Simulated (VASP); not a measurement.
Runs of VASP 6.6.1 on Cr. The structure is that of space group Im-3m (No. 229), or close to it. The cells are those of the table. 

| task | cell | cutoff (eV) | gap on the mesh (eV) | pressure (GPa) |
| --- | --- | --- | --- | --- |
| single point | a = 2.800, b = 2.800, c = 2.821 Å, 2 atoms | 520 | none | 1.6 |
| single point | a = 2.828, b = 2.828, c = 2.806 Å, 2 atoms | 520 | none | -2.6 |
| single point | a = 2.814 Å, 2 atoms | 520 | none | (a) |
| relaxation of volume and atoms at fixed shape | relaxed from a = 2.884 Å, 2 atoms | 600 | none | -0.1 |
| single point | a = 2.800, b = 2.800, c = 2.822 Å, 2 atoms | 520 | none | 1.5 |

Alike in all rows: level PBEsol; potentials or basis VASP PAW PBE potentials, release 64 (Cr_pv); no spin polarisation; k mesh 18 × 18 × 18; smearing methfessel-paxton 0.1 eV.

Question: Fill in the values left out.

Answer: (a) -0.6.

Caveats: the PAW data sets were made with another functional, which shifts forces and pressure a little; the run has no spin polarisation.

A gap of «none» marks levels without a gap at the run's occupations.

Wall times with 2 atoms in the input: PBEsol single point (4 runs), 33 s to 2.2 min each on one MPI rank of Intel Xeon Platinum 8488C (Sapphire Rapids); PBEsol cell relaxation, 5.4 min on one MPI rank of AMD EPYC 7R43 (Zen 3). Launch command: `mpirun -np 1 vasp_std > vasp.out`. This isn't a like-for-like benchmark. The hosts were shared, so the times are rough.
